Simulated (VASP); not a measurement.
# NdAl2S in VASP: notebook, part 2 of 2

VASP 6.6.1. Earlier steps stand in the parts before.

### 4 Single point, PBE

This run uses another cell than the first one, of 22.82 Å³/atom.

The input, INCAR:

```
PREC = Accurate
ENCUT = 500
EDIFF = 1E-6
ISMEAR = 0
SIGMA = 0.1
LREAL = False
LASPH = True
NELM = 200
ALGO = Normal
ISIF = 2
LWAVE = False
LCHARG = False
GGA = PE
NBANDS = 20
GGA_COMPAT = False
LMAXMIX = 6
```

The input, KPOINTS:

```
Automatic mesh
0
Gamma
  12 12 10
```

The input, POSCAR:

```
NdAl2S
1.0
    3.9366875540      0.0000000000      0.0000000000
    0.0000000000      3.9366875540      0.0000000000
    0.0000000000      0.0000000000      5.8910609160
Nd Al S
1 2 1
Direct
    0.0000000000      0.0000000000      0.0000000000
    0.5000000000      0.0000000000      0.5000000000
    0.0000000000      0.5000000000      0.5000000000
    0.5000000000      0.5000000000      0.0000000000
```

Potentials or basis: VASP PAW PBE potentials, release 64 (Nd_3, Al, S), 4f in core.

On the command line:

```console
cat potpaw_PBE.64/Nd_3/POTCAR potpaw_PBE.64/Al/POTCAR potpaw_PBE.64/S/POTCAR > POTCAR
mpirun -np 1 vasp_std > vasp.out
```

OUTCAR:

```text
PREC = Accurate
   ENCUT = 500
   EDIFF = 1E-6
   ISMEAR = 0
   LREAL = False
   LASPH = True
   NELM = 200
   ISIF = 2
   GGA = PE

 ion  position               nearest neighbor table
   1  0.000  0.000  0.000-   4 2.78   4 2.78   4 2.78   4 2.78   3 3.54   3 3.54   3 3.54   3 3.54
                             2 3.54   2 3.54   2 3.54   2 3.54
   2  0.500  0.000  0.500-   3 2.78   3 2.78   3 2.78   3 2.78   1 3.54   1 3.54   1 3.54   1 3.54

   3  0.000  0.500  0.500-   2 2.78   2 2.78   2 2.78   2 2.78   1 3.54   1 3.54   1 3.54   1 3.54

   4  0.500  0.500  0.000-   1 2.78   1 2.78   1 2.78   1 2.78

  LATTYP: Found a simple tetragonal cell.
 ALAT       =     3.9366875540
 C/A-ratio  =     1.4964512259

  Lattice vectors:

 A1 = (   3.9366875540,   0.0000000000,   0.0000000000)
 A2 = (   0.0000000000,   3.9366875540,   0.0000000000)
 A3 = (   0.0000000000,   0.0000000000,   5.8910609160)

Analysis of symmetry for initial positions (statically):
=====================================================================
 Subroutine PRICEL returns:
 Original cell was already a primitive cell.

 Routine SETGRP: Setting up the symmetry group for a
 simple tetragonal supercell.

 Subroutine GETGRP returns: Found 16 space group operations
 (whereof 16 operations were pure point group operations)
 out of a pool of 16 trial point group operations.

The static configuration has the point symmetry D_4h.

Analysis of symmetry for dynamics (positions and initial velocities):
=====================================================================
 Subroutine PRICEL returns:
 Original cell was already a primitive cell.

 Routine SETGRP: Setting up the symmetry group for a
 simple tetragonal supercell.

 Subroutine GETGRP returns: Found 16 space group operations
 (whereof 16 operations were pure point group operations)
 out of a pool of 16 trial point group operations.

The dynamic configuration has the point symmetry D_4h.

 Subroutine INISYM returns: Found 16 space group operations
 (whereof 16 operations are pure point group operations),
 and found     1 'primitive' translations

----------------------------------------------------------------------------------------

                                     Primitive cell

  volume of cell :      91.2968

  direct lattice vectors                    reciprocal lattice vectors
     3.936687554  0.000000000  0.000000000     0.254020667  0.000000000  0.000000000
     0.000000000  3.936687554  0.000000000     0.000000000  0.254020667  0.000000000
     0.000000000  0.000000000  5.891060916     0.000000000  0.000000000  0.169748712

  length of vectors
     3.936687554  3.936687554  5.891060916     0.254020667  0.254020667  0.169748712

  position of ions in fractional coordinates (direct lattice)
     0.000000000  0.000000000  0.000000000
     0.500000000  0.000000000  0.500000000
     0.000000000  0.500000000  0.500000000
     0.500000000  0.500000000  0.000000000

  ion indices of the primitive-cell ions
   primitive index   ion index
                 1           1
                 2           2
                 3           3
                 4           4

----------------------------------------------------------------------------------------

 KPOINTS: Automatic mesh

Automatic generation of k-mesh.
 Grid dimensions read from file:
 generate k-points for:   12   12   10

 Generating k-lattice:

  Cartesian coordinates                     Fractional coordinates (reciprocal lattice)
     0.021168389  0.000000000  0.000000000     0.083333333  0.000000000  0.000000000
     0.000000000  0.021168389  0.000000000     0.000000000  0.083333333  0.000000000
     0.000000000  0.000000000  0.016974871     0.000000000  0.000000000  0.100000000

  Length of vectors
     0.021168389  0.021168389  0.016974871

  Shift w.r.t. Gamma in fractional coordinates (k-lattice)
     0.000000000  0.000000000  0.000000000

 Subroutine IBZKPT returns following result:
 ===========================================

 Found    168 irreducible k-points:

 Following reciprocal coordinates:
            Coordinates               Weight
  0.000000  0.000000  0.000000      1.000000
  0.083333  0.000000  0.000000      4.000000
  0.166667  0.000000  0.000000      4.000000
  0.250000  0.000000  0.000000      4.000000
  0.333333  0.000000  0.000000      4.000000
  0.416667  0.000000  0.000000      4.000000
[... 16 lines left out ...]
  0.333333  0.333333  0.000000      4.000000
  0.416667  0.333333  0.000000      8.000000
 [... further k-points ...]
   k-points           NKPTS =    168   k-points in BZ     NKDIM =    168   number of bands    NBANDS=     20
   number of dos      NEDOS =    301   number of ions     NIONS =      4
   total plane-waves  NPLWV =  43200
   dimension x,y,z NGX =    30 NGY =   30 NGZ =   48
   dimension x,y,z NGXF=    60 NGYF=   60 NGZF=   96
   ions per type =               1   2   1
   NGX,Y,Z   is equivalent  to a cutoff of  12.67, 12.67, 13.55 a.u.
   NGXF,Y,Z  is equivalent  to a cutoff of  25.34, 25.34, 27.09 a.u.
 SYSTEM =  unknown system
   PREC   = accura    normal or accurate (medium, high low for compatibility)
   ISTART =      0    job   : 0-new  1-cont  2-samecut
   ICHARG =      2    charge: 1-file 2-atom 10-const
   ISPIN  =      1    spin polarized calculation?
   LNONCOLLINEAR =      F non collinear calculations
   LSORBIT =      F    spin-orbit coupling
   LASPH  =      T    aspherical Exc in radial PAW
   ENCUT  =  500.0 eV  36.75 Ry    6.06 a.u.   7.18  7.18 10.74*2*pi/ulx,y,z
   NELM   =    200;   NELMIN=  2; NELMDL= -5     # of ELM steps
   EDIFF  = 0.1E-05   stopping-criterion for ELM
   LREAL  =      F    real-space projection
   EDIFFG = 0.1E-04   stopping-criterion for IOM
   NSW    =      0    number of steps for IOM
   IBRION =     -1    ionic relax: 0-MD 1-quasi-New 2-CG
   NFREE  =      0    steps in history (QN), initial steepest desc. (CG)
   ISIF   =      2    stress and relaxation
   ISYM   =      2    0-nonsym 1-usesym 2-fastsym
   POTIM  = 0.5000    time-step for ionic-motion
   TEBEG  =    0.0;   TEEND  =   0.0 temperature during run
   PSTRESS=    0.0 pullay stress
   NELECT =      23.0000    total number of electrons
   NUPDOWN=      -1.0000    fix difference up-down
   EMIN   =  10.00;   EMAX   =-10.00  energy-range for DOS
   EFERMI =   0.00;   METHOD = LEGACY
   ISMEAR =     0;   SIGMA  =   0.10  broadening in eV -4-tet -1-fermi 0-gaus
   EFERMI_NEDOS =   21; number of points for ismear=-14 and -15
   IALGO  =     38    algorithm
   IMIX   =      4    mixing-type and parameters
     AMIX     =   0.40;   BMIX     =  1.00
     AMIX_MAG =   1.60;   BMIX_MAG =  1.00
  volume/ion in A,a.u.               =      22.82       154.03
  Fermi-wavevector in a.u.,A,eV,Ry     =   1.033949  1.953880 14.545306  1.069050
  Thomas-Fermi vector in A             =   2.168220
   LORBIT       =      0    0 simple, 1 ext, 2 COOP (PROOUT), +10 PAW based schemes
   GGA     = PE    functional components
   LHFCALC =     F    Hartree Fock is set to
   AEXX    =    0.0000 exact exchange contribution
   IVDW    =     0    specifies the selected vdW correction
   LEPSILON=     F    determine dielectric tensor
   LRPA    =     F    only Hartree local field effects (RPA)
 non-spin polarized calculation
 Gauss-broadening in eV      SIGMA  =   0.10
  energy-cutoff  :      500.00
  volume of cell :       91.30
 maximum number of plane-waves:      2336
 NGX is ok and might be reduce to    30
   NGX = 15   NGY = 15   NGZ = 21

 number of electron      23.0000003 magnetization

 Free energy of the ion-electron system (eV)
  ---------------------------------------------------
  ext. energy  EPLUGINS =         0.00000000
  ---------------------------------------------------
  free energy    TOTEN  =       -18.60559950 eV

  energy without entropy =      -18.59270123  energy(sigma->0) =      -18.59915037

 E-fermi :   5.2024     XC(G=0):  -9.7582

 val. band max:        5.2015051093   @ k =   0.3333   0.3333   0.1000
 cond. band min:       5.2083912883   @ k =   0.2500   0.0833   0.4000
 fundamental gap:      0.0068861789
 Fermi energy:         5.2023965039

 k-point     1 :       0.0000    0.0000    0.0000
  band No.  band energies     occupation
      1     -32.7258      2.00000
      2     -13.9139      2.00000
      3     -13.8266      2.00000
      4     -13.8266      2.00000
      5      -8.0905      2.00000
      6      -2.4201      2.00000
[... 12 lines left out ...]
     19       8.5514      0.00000
[... 513 lines left out ...]
      4     -13.8438      2.00000
      5      -7.6317      2.00000
      6      -0.1535      2.00000
[... 12 lines left out ...]
     19      11.4805      0.00000
     20      12.1994      0.00000

 [... further k-points ...]
[... 5 lines left out ...]
  --------------------------------------------------------------------------------------
  -------------------------------------------------------------------------------------
  Total        0.0181925      0.0181925     -0.0584025      0.0000000     -0.0000000      0.0000000
  in kB        0.3192628      0.3192628     -1.0249119      0.0000000     -0.0000000      0.0000000
  external PRESSURE =      -0.1287954 kB  Pullay stress =       0.0000000 kB

 VOLUME and BASIS-vectors are now :
 -----------------------------------------------------------------------------
  energy-cutoff  :      500.00
  volume of cell :       91.30
      direct lattice vectors                 reciprocal lattice vectors
     3.936687554  0.000000000  0.000000000     0.254020667  0.000000000  0.000000000
     0.000000000  3.936687554  0.000000000     0.000000000  0.254020667  0.000000000
     0.000000000  0.000000000  5.891060916     0.000000000  0.000000000  0.169748712

 POSITION                                       TOTAL-FORCE (eV/Angst)
 -----------------------------------------------------------------------------------
      0.00000      0.00000      0.00000         0.000000      0.000000      0.000000
      1.96834      0.00000      2.94553         0.000000      0.000000      0.000000
      0.00000      1.96834      2.94553         0.000000      0.000000      0.000000
      1.96834      1.96834      0.00000         0.000000      0.000000      0.000000
 -----------------------------------------------------------------------------------
    total drift:                                0.000000      0.000000      0.000000

  FREE ENERGIE OF THE ION-ELECTRON SYSTEM (eV)
  ---------------------------------------------------
  free  energy   TOTEN  =       -18.6055995005 eV

  energy  without entropy=      -18.5927012310  energy(sigma->0) =      -18.59915037
```

OSZICAR:

```text
N       E                     dE             d eps       ncg     rms          rms(c)
DAV:   1     0.110425271469E+03    0.11043E+03   -0.95857E+03  6720   0.959E+02
DAV:   2    -0.125279664798E+02   -0.12295E+03   -0.11956E+03  8388   0.202E+02
DAV:   3    -0.187755428282E+02   -0.62476E+01   -0.61790E+01  9452   0.406E+01
DAV:   4    -0.190008600887E+02   -0.22532E+00   -0.22488E+00  9940   0.689E+00
DAV:   5    -0.190041667946E+02   -0.33067E-02   -0.33060E-02  9296   0.849E-01    0.760E+00
DAV:   6    -0.186563723057E+02    0.34779E+00   -0.82356E-01  8308   0.422E+00    0.469E+00
DAV:   7    -0.186135621376E+02    0.42810E-01   -0.23479E-01  8748   0.250E+00    0.160E+00
DAV:   8    -0.186061342314E+02    0.74279E-02   -0.39892E-02  8992   0.899E-01    0.188E-01
DAV:   9    -0.186055466587E+02    0.58757E-03   -0.65414E-03  8676   0.353E-01    0.103E-01
DAV:  10    -0.186055897138E+02   -0.43055E-04   -0.47734E-04  8176   0.116E-01    0.582E-02
DAV:  11    -0.186056101569E+02   -0.20443E-04   -0.29077E-04  8708   0.826E-02    0.270E-02
DAV:  12    -0.186055987711E+02    0.11386E-04   -0.60971E-05  8084   0.342E-02    0.816E-03
DAV:  13    -0.186055997997E+02   -0.10287E-05   -0.40469E-06  7776   0.102E-02    0.252E-03
DAV:  14    -0.186055995005E+02    0.29919E-06   -0.30014E-07  4536   0.289E-03
   1 F= -.18605600E+02 E0= -.18599150E+02  d E =-.128983E-01
```

Run time: 1.8 min. Hardware: 1 thread of Intel Xeon 6975P-C (Granite Rapids), shared host; peak memory 0.42 GiB.

Results:

```yaml
Free_energy: -18.6056 eV
Pressure: 0.0 GPa
Band_gap_on_the_k_mesh: zero (an odd number of electrons rules out a gap without spin polarisation)
```

Caveat: spin-orbit coupling is left out, which moves the levels of the heavy elements; the 4f electrons are frozen in the core, so they carry no moment and show no levels; the run has no spin polarisation. Spin polarisation is off, so any magnetic state and its effect on volume and gap are missing.

### 5 Overview

| cell | k mesh | gap on the mesh (eV) | pressure (GPa) |
| --- | --- | --- | --- |
| a = 4.048, b = 4.048, c = 5.160 Å, 4 atoms, atomic positions A | 4 × 4 × 4 | none | 0.1 |
| a = 3.928, b = 3.928, c = 5.980 Å, 4 atoms, atomic positions B | 12 × 12 × 8 | none | 0.0 |
| a = 3.937, b = 3.937, c = 5.891 Å, 4 atoms, atomic positions B | 12 × 12 × 10 | none | 0.0 |

Alike in all rows: task single point; level PBE; potentials or basis VASP PAW PBE potentials, release 64 (Nd_3, Al, S), 4f in core; no spin polarisation; cutoff (eV) 500; smearing gaussian 0.1 eV.

Caveats: some runs use coarse meshes; spin-orbit coupling is left out, which moves the levels of the heavy elements; the 4f electrons are frozen in the core, so they carry no moment and show no levels; the run has no spin polarisation.

Absolute energies hang on the potentials; compare differences alone.

The gap in the log of VASP goes by the Fermi energy; the results here count the filled bands.